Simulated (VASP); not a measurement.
# TiO (P1) in VASP: a series of runs

Runs on TiO. Level: PBEsol. Tasks: single point.

Everything below comes from runs of VASP 6.6.1. Logs are shortened: lines on timing, memory, paths and dates and some standing lists are left out, and cuts for length are marked.

## 1. The cell of the first run

The typed cell holds 6 atoms: a = 5.013 Å, b = 4.898 Å, c = 2.864 Å, α = 91.44°, β = 89.35°, γ = 119.56°.

## 2. Single point, PBEsol (atoms moved at random and the cell strained at random)

Input file INCAR:

```
SYSTEM = TiO
ALGO = Normal ; EDIFF = 1E-6
ENCUT = 520 ; GGA = PS
ISIF = 2 ; ISMEAR = 0
LASPH = .TRUE. ; LCHARG = .FALSE.
LREAL = .FALSE. ; LWAVE = .FALSE.
NBANDS = 36 ; NELM = 80
PREC = Accurate ; SIGMA = 0.1
```

Input file KPOINTS:

```
k-points
0
G
  8 8 10
  0 0 0
```

Input file POSCAR:

```
TiO
1.0
    5.0121709893      0.0523797622      0.0287944179
   -2.4607232900      4.2346668584     -0.0618295344
    0.0165832697     -0.0315431924      2.8642621386
Ti O
3 3
Direct
    0.6635377588      0.3111317153      0.5058428754
    0.3348756339      0.6683510948      0.5366987483
   -0.0143966543      0.0030786006      0.0093185111
    0.6128793001      0.6081481273     -0.0092642114
    0.3968147406      0.0133831254      0.0238434568
   -0.0024095829      0.3907722582     -0.0258132639
```

Potentials or basis: VASP PAW PBE potentials, release 64 (Ti_sv, O).

The run is started by

```bash
$ cat potpaw_PBE.64/Ti_sv/POTCAR potpaw_PBE.64/O/POTCAR > POTCAR
$ mpirun -np 1 vasp_std > vasp.out
```

OUTCAR:

```text
SYSTEM = TiO
   EDIFF = 1E-6
   ENCUT = 520
   GGA = PS
   ISIF = 2
   ISMEAR = 0
   LASPH = .TRUE.
   LREAL = .FALSE.
   NELM = 80
   PREC = Accurate

 ion  position               nearest neighbor table
   1  0.664  0.311  0.506-   5 1.96   6 2.03   5 2.06   4 2.09   6 2.15   4 2.20   2 2.74
   2  0.335  0.668  0.537-   6 2.01   4 2.05   5 2.07   5 2.17   4 2.19   6 2.23   1 2.74
   3  0.986  0.003  0.009-   6 1.88   4 1.91   5 2.04
   4  0.613  0.608  0.991-   3 1.91   2 2.05   1 2.09   2 2.19   1 2.20
   5  0.397  0.013  0.024-   1 1.96   3 2.04   1 2.06   2 2.07   2 2.17
   6  0.998  0.391  0.974-   3 1.88   2 2.01   1 2.03   1 2.15   2 2.23

  LATTYP: Found a triclinic cell.
 ALAT       =     5.7853337876
 B/A-ratio  =     1.5072652384
 C/A-ratio  =     0.4951285317
 COS(alpha) =     0.0009446687
 COS(beta)  =     0.5064450343
 COS(gamma) =     0.7517644416

  Lattice vectors:

 A1 = (   2.5348644296,   4.3185898130,  -2.8972972551)
 A2 = (   7.5636186886,   4.3394263828,  -0.0042406986)
 A3 = (  -0.0165832697,   0.0315431924,  -2.8642621386)

Analysis of symmetry for initial positions (statically):
=====================================================================
 Subroutine PRICEL returns:
 Original cell was already a primitive cell.

 Routine SETGRP: Setting up the symmetry group for a
 triclinic supercell.

 Subroutine GETGRP returns: Found  1 space group operations
 (whereof  1 operations were pure point group operations)
 out of a pool of  2 trial point group operations.

The static configuration has the point symmetry C_1 .

Analysis of symmetry for dynamics (positions and initial velocities):
=====================================================================
 Subroutine PRICEL returns:
 Original cell was already a primitive cell.

 Routine SETGRP: Setting up the symmetry group for a
 triclinic supercell.

 Subroutine GETGRP returns: Found  1 space group operations
 (whereof  1 operations were pure point group operations)
 out of a pool of  2 trial point group operations.

The dynamic configuration has the point symmetry C_1 .

 Subroutine INISYM returns: Found  1 space group operations
 (whereof  1 operations are pure point group operations),
 and found     1 'primitive' translations

----------------------------------------------------------------------------------------

                                     Primitive cell

  volume of cell :      61.1532

  direct lattice vectors                    reciprocal lattice vectors
     5.012170989  0.052379762  0.028794418     0.198309358  0.115237384  0.000120917
    -2.460723290  4.234666858 -0.061829534    -0.002468190  0.234749799  0.002599514
     0.016583270 -0.031543192  2.864262139    -0.002046883  0.003908957  0.349184955

  length of vectors
     5.012527385  4.898100183  2.864483824     0.229360570  0.234777166  0.349212832

  position of ions in fractional coordinates (direct lattice)
     0.663537759  0.311131715  0.505842875
     0.334875634  0.668351095  0.536698748
     0.985603346  0.003078601  0.009318511
     0.612879300  0.608148127  0.990735789
     0.396814741  0.013383125  0.023843457
     0.997590417  0.390772258  0.974186736

  ion indices of the primitive-cell ions
   primitive index   ion index
                 1           1
                 2           2
                 3           3
                 4           4
                 5           5
                 6           6

----------------------------------------------------------------------------------------

 KPOINTS: k-points

Automatic generation of k-mesh.
 Grid dimensions read from file:
 generate k-points for:    8    8   10

 Generating k-lattice:

  Cartesian coordinates                     Fractional coordinates (reciprocal lattice)
     0.024788670  0.014404673  0.000015115     0.125000000  0.000000000 -0.000000000
    -0.000308524  0.029343725  0.000324939    -0.000000000  0.125000000  0.000000000
    -0.000204688  0.000390896  0.034918495    -0.000000000  0.000000000  0.100000000

  Length of vectors
     0.028670071  0.029347146  0.034921283

  Shift w.r.t. Gamma in fractional coordinates (k-lattice)
     0.000000000  0.000000000  0.000000000

 Subroutine IBZKPT returns following result:
 ===========================================

 Found    324 irreducible k-points:

 Following reciprocal coordinates:
            Coordinates               Weight
  0.000000  0.000000  0.000000      1.000000
  0.125000  0.000000 -0.000000      2.000000
  0.250000  0.000000 -0.000000      2.000000
  0.375000  0.000000 -0.000000      2.000000
  0.500000  0.000000 -0.000000      1.000000
  0.000000  0.125000 -0.000000      2.000000
[... 16 lines left out ...]
  0.125000  0.375000 -0.000000      2.000000
  0.250000  0.375000  0.000000      2.000000
 [... further k-points ...]
   k-points           NKPTS =    324   k-points in BZ     NKDIM =    324   number of bands    NBANDS=     36
   number of dos      NEDOS =    301   number of ions     NIONS =      6
   total plane-waves  NPLWV =  34560
   dimension x,y,z NGX =    40 NGY =   36 NGZ =   24
   dimension x,y,z NGXF=    80 NGYF=   72 NGZF=   48
   ions per type =               3   3
   NGX,Y,Z   is equivalent  to a cutoff of  13.27, 12.22, 13.93 a.u.
   NGXF,Y,Z  is equivalent  to a cutoff of  26.53, 24.44, 27.86 a.u.
 SYSTEM =  TiO
   PREC   = accura    normal or accurate (medium, high low for compatibility)
   ISTART =      0    job   : 0-new  1-cont  2-samecut
   ICHARG =      2    charge: 1-file 2-atom 10-const
   ISPIN  =      1    spin polarized calculation?
   LNONCOLLINEAR =      F non collinear calculations
   LSORBIT =      F    spin-orbit coupling
   LASPH  =      T    aspherical Exc in radial PAW
   ENCUT  =  520.0 eV  38.22 Ry    6.18 a.u.   9.32  9.11  5.33*2*pi/ulx,y,z
   NELM   =     80;   NELMIN=  2; NELMDL= -5     # of ELM steps
   EDIFF  = 0.1E-05   stopping-criterion for ELM
   LREAL  =      F    real-space projection
   EDIFFG = 0.1E-04   stopping-criterion for IOM
   NSW    =      0    number of steps for IOM
   IBRION =     -1    ionic relax: 0-MD 1-quasi-New 2-CG
   NFREE  =      0    steps in history (QN), initial steepest desc. (CG)
   ISIF   =      2    stress and relaxation
   ISYM   =      2    0-nonsym 1-usesym 2-fastsym
   POTIM  = 0.5000    time-step for ionic-motion
   TEBEG  =    0.0;   TEEND  =   0.0 temperature during run
   PSTRESS=    0.0 pullay stress
   NELECT =      54.0000    total number of electrons
   NUPDOWN=      -1.0000    fix difference up-down
   EMIN   =  10.00;   EMAX   =-10.00  energy-range for DOS
   EFERMI =   0.00;   METHOD = LEGACY
   ISMEAR =     0;   SIGMA  =   0.10  broadening in eV -4-tet -1-fermi 0-gaus
   EFERMI_NEDOS =   21; number of points for ismear=-14 and -15
   IALGO  =     38    algorithm
   IMIX   =      4    mixing-type and parameters
     AMIX     =   0.40;   BMIX     =  1.00
     AMIX_MAG =   1.60;   BMIX_MAG =  1.00
  volume/ion in A,a.u.               =      10.19        68.78
  Fermi-wavevector in a.u.,A,eV,Ry     =   1.570603  2.968009 33.562768  2.466794
  Thomas-Fermi vector in A             =   2.672312
   LORBIT       =      0    0 simple, 1 ext, 2 COOP (PROOUT), +10 PAW based schemes
   GGA     = PS    functional components
   LHFCALC =     F    Hartree Fock is set to
   AEXX    =    0.0000 exact exchange contribution
   IVDW    =     0    specifies the selected vdW correction
   LEPSILON=     F    determine dielectric tensor
   LRPA    =     F    only Hartree local field effects (RPA)
 non-spin polarized calculation
 Gauss-broadening in eV      SIGMA  =   0.10
  energy-cutoff  :      520.00
  volume of cell :       61.15
 maximum number of plane-waves:      1660
 NGX is ok and might be reduce to    40
   NGX = 19   NGY = 19   NGZ = 11

 number of electron      54.0000006 magnetization

 Free energy of the ion-electron system (eV)
  ---------------------------------------------------
  ext. energy  EPLUGINS =         0.00000000
  ---------------------------------------------------
  free energy    TOTEN  =       -56.40387084 eV

  energy without entropy =      -56.39807232  energy(sigma->0) =      -56.40097158

 E-fermi :  10.7416     XC(G=0): -12.7498

 val. band max:       10.7387833987   @ k =   0.1250   0.1250   0.4000
 cond. band min:      10.7457296437   @ k =  -0.2500   0.1250   0.2000
 fundamental gap:      0.0069462450
 Fermi energy:        10.7415924756

 k-point     1 :       0.0000    0.0000    0.0000
  band No.  band energies     occupation
      1     -47.2852      2.00000
      2     -47.1930      2.00000
      3     -46.7428      2.00000
      4     -23.9439      2.00000
      5     -23.8270      2.00000
      6     -23.6171      2.00000
[... 28 lines left out ...]
     35      12.5443      0.00000
     36      12.7602      0.00000

 k-point     2 :       0.1250    0.0000   -0.0000
  band No.  band energies     occupation
      1     -47.2824      2.00000
      2     -47.1956      2.00000
      3     -46.7430      2.00000
      4     -23.9420      2.00000
      5     -23.8395      2.00000
      6     -23.6040      2.00000
[... 28 lines left out ...]
     35      12.5583      0.00000
     36      12.9247      0.00000

 k-point     3 :       0.2500    0.0000   -0.0000
  band No.  band energies     occupation
      1     -47.2748      2.00000
      2     -47.2027      2.00000
      3     -46.7437      2.00000
      4     -23.9361      2.00000
      5     -23.8543      2.00000
      6     -23.5900      2.00000
[... 28 lines left out ...]
     35      12.6591      0.00000
     36      13.1387      0.00000

 k-point     4 :       0.3750    0.0000   -0.0000
  band No.  band energies     occupation
      1     -47.2653      2.00000
      2     -47.2116      2.00000
      3     -46.7444      2.00000
      4     -23.9391      2.00000
      5     -23.8311      2.00000
      6     -23.6209      2.00000
[... 28 lines left out ...]
     35      12.7414      0.00000
     36      13.0314      0.00000

 k-point     5 :       0.5000    0.0000   -0.0000
  band No.  band energies     occupation
      1     -47.2603      2.00000
      2     -47.2164      2.00000
      3     -46.7447      2.00000
      4     -23.9440      2.00000
      5     -23.7987      2.00000
      6     -23.6596      2.00000
[... 655 lines left out ...]
 k-point    22 :       0.0000    0.3750   -0.0000
  band No.  band energies     occupation
      1     -47.2560      2.00000
      2     -47.2209      2.00000
      3     -46.7444      2.00000
      4     -23.9452      2.00000
      5     -23.8445      2.00000
      6     -23.5631      2.00000
[... 28 lines left out ...]
     35      12.7615      0.00000
     36      13.0788      0.00000

 k-point    23 :       0.1250    0.3750   -0.0000
  band No.  band energies     occupation
      1     -47.2470      2.00000
      2     -47.2297      2.00000
      3     -46.7447      2.00000
      4     -23.9332      2.00000
      5     -23.8275      2.00000
      6     -23.6236      2.00000
[... 28 lines left out ...]
     35      12.8058      0.00000
     36      13.1238      0.00000

 k-point    24 :       0.2500    0.3750    0.0000
  band No.  band energies     occupation
      1     -47.2456      2.00000
      2     -47.2309      2.00000
      3     -46.7450      2.00000
      4     -23.9227      2.00000
      5     -23.8046      2.00000
      6     -23.6899      2.00000
[... 28 lines left out ...]
     35      12.9275      0.00000
     36      12.9979      0.00000

 [... further k-points ...]

------------------------ aborting loop because EDIFF is reached ----------------------------------------

  FORCE on cell =-STRESS in cart. coord.  units (eV):
  Direction    XX          YY          ZZ          XY          YZ          ZX
  --------------------------------------------------------------------------------------
  -------------------------------------------------------------------------------------
  Total       -1.0150523      3.3390801     -0.3934620     -0.8244831      1.4297858     -0.1986915
  in kB      -26.5937777     87.4819490    -10.3084752    -21.6009756     37.4595533     -5.2056025
  external PRESSURE =      16.8598987 kB  Pullay stress =       0.0000000 kB

 VOLUME and BASIS-vectors are now :
 -----------------------------------------------------------------------------
  energy-cutoff  :      520.00
  volume of cell :       61.15
      direct lattice vectors                 reciprocal lattice vectors
     5.012170989  0.052379762  0.028794418     0.198309358  0.115237384  0.000120917
    -2.460723290  4.234666858 -0.061829534    -0.002468190  0.234749799  0.002599514
     0.016583270 -0.031543192  2.864262139    -0.002046883  0.003908957  0.349184955

 POSITION                                       TOTAL-FORCE (eV/Angst)
 -----------------------------------------------------------------------------------
      2.56854      1.33634      1.44874        -0.681448      1.949368      0.034212
      0.04273      2.83086      1.50556         0.144637     -0.125382     -1.856122
      4.93259      0.06437      0.05488         1.817549     -0.732707     -0.274585
      1.59180      2.57616      2.81777        -0.579119     -0.500759      0.869487
      1.95637      0.07671      0.07889        -0.409057     -1.293073     -0.338096
      4.05467      1.67631      2.79489        -0.292562      0.702554      1.565105
 -----------------------------------------------------------------------------------
    total drift:                               -0.000166      0.000728      0.000055

  FREE ENERGIE OF THE ION-ELECTRON SYSTEM (eV)
  ---------------------------------------------------
  free  energy   TOTEN  =       -56.4038708385 eV

  energy  without entropy=      -56.3980723232  energy(sigma->0) =      -56.40097158
```

It took 9.2 min on 1 thread of Intel Xeon 6975P-C, shared host; peak memory 0.59 GiB.

Results:

```yaml
Free_energy: -56.4039 eV
Pressure: 1.7 GPa
Largest_force: 2.065 eV/Å
Band_gap_on_the_k_mesh: zero (band 27 reaches 11.30 eV, above the bottom of band 28 at 9.97 eV)
```

Forces on the atoms (eV/Å):
```
Ti  -0.681  1.949  0.034
Ti   0.145 -0.125 -1.856
Ti   1.818 -0.733 -0.275
O   -0.579 -0.501  0.869
O   -0.409 -1.293 -0.338
O   -0.293  0.703  1.565
```

Caveat: the cell differs from its parent crystal (atoms moved at random and the cell strained at random); the PAW data sets were made with another functional, which shifts forces and pressure a little; semilocal functionals often make such compounds metallic where correlation or magnetic order opens a gap, which also shifts bond lengths.

## 3. Single point, PBEsol

Input file INCAR:

```
PREC = Accurate ; ENCUT = 520
EDIFF = 1E-7 ; ISMEAR = 0
SIGMA = 0.1 ; LREAL = False
LASPH = True ; NELM = 100
ALGO = Normal ; ISIF = 2
LWAVE = False ; LCHARG = False
GGA = PS ; NBANDS = 36
```

Input file KPOINTS:

```
regular mesh
0
Gamma
  8 8 10
```

POSCAR is that of step 2.

Potentials or basis: VASP PAW PBE potentials, release 64 (Ti_sv, O).

The run is started by

```bash
$ cat potpaw_PBE.64/Ti_sv/POTCAR potpaw_PBE.64/O/POTCAR > POTCAR
$ mpirun -np 1 vasp_std > vasp.out
```

Run time: 13 min. Hardware: 1 thread of Intel Xeon 6975P-C, shared host; peak memory 0.59 GiB.

The run converged. Its results:

```
Free energy            : -56.4039 eV
Pressure               : 1.7 GPa
Largest force          : 2.065 eV/Å
Band gap on the k mesh : zero (band 27 reaches 11.30 eV, above the bottom of band 28 at 9.97 eV)
```

Forces on the atoms (eV/Å):
```
Ti  -0.682  1.949  0.034
Ti   0.145 -0.125 -1.856
Ti   1.818 -0.733 -0.275
O   -0.579 -0.501  0.869
O   -0.409 -1.293 -0.338
O   -0.293  0.702  1.565
```

Stress tensor (GPa, compression positive):
```
-2.63 -2.16 -0.52
-2.16  8.78  3.75
-0.52  3.75 -1.00
```

Levels at points of the mesh, in eV from the Fermi level:
| k point | band 23 | band 24 | band 25 | band 26 | band 27 | band 28 | band 29 | band 30 | band 31 | band 32 |
| --- | --- | --- | --- | --- | --- | --- | --- | --- | --- | --- |
| (0.00, 0.00, 0.00) | -5.85 | -5.62 | -3.41 | -0.97 | -0.84 | -0.77 | 0.20 | 0.31 | 0.77 | 0.88 |
| (0.50, 0.00, 0.00) | -5.91 | -5.30 | -2.61 | -2.15 | -1.73 | 0.21 | 0.78 | 1.09 | 1.35 | 1.51 |
| (0.00, 0.50, 0.00) | -5.99 | -5.22 | -2.63 | -1.86 | -1.81 | 0.15 | 0.85 | 1.10 | 1.17 | 1.45 |
| (0.50, 0.50, 0.00) | -5.92 | -5.44 | -2.52 | -2.09 | -1.82 | 0.45 | 0.71 | 1.00 | 1.35 | 1.44 |
| (0.00, 0.00, 0.50) | -5.97 | -5.63 | -1.98 | -1.80 | 0.55 | 0.88 | 0.94 | 1.13 | 1.44 | 1.79 |
| (0.50, 0.00, 0.50) | -6.51 | -5.26 | -1.97 | -1.32 | -0.62 | 0.55 | 0.83 | 1.60 | 1.65 | 1.82 |
| (0.00, 0.50, 0.50) | -6.56 | -5.43 | -2.19 | -1.47 | -0.14 | 0.27 | 0.64 | 1.48 | 1.68 | 1.84 |
| (0.50, 0.50, 0.50) | -6.35 | -5.70 | -1.93 | -1.40 | -0.66 | 0.33 | 0.71 | 1.54 | 1.73 | 1.86 |

Caveat: the PAW data sets were made with another functional, which shifts forces and pressure a little; semilocal functionals often make such compounds metallic where correlation or magnetic order opens a gap, which also shifts bond lengths.
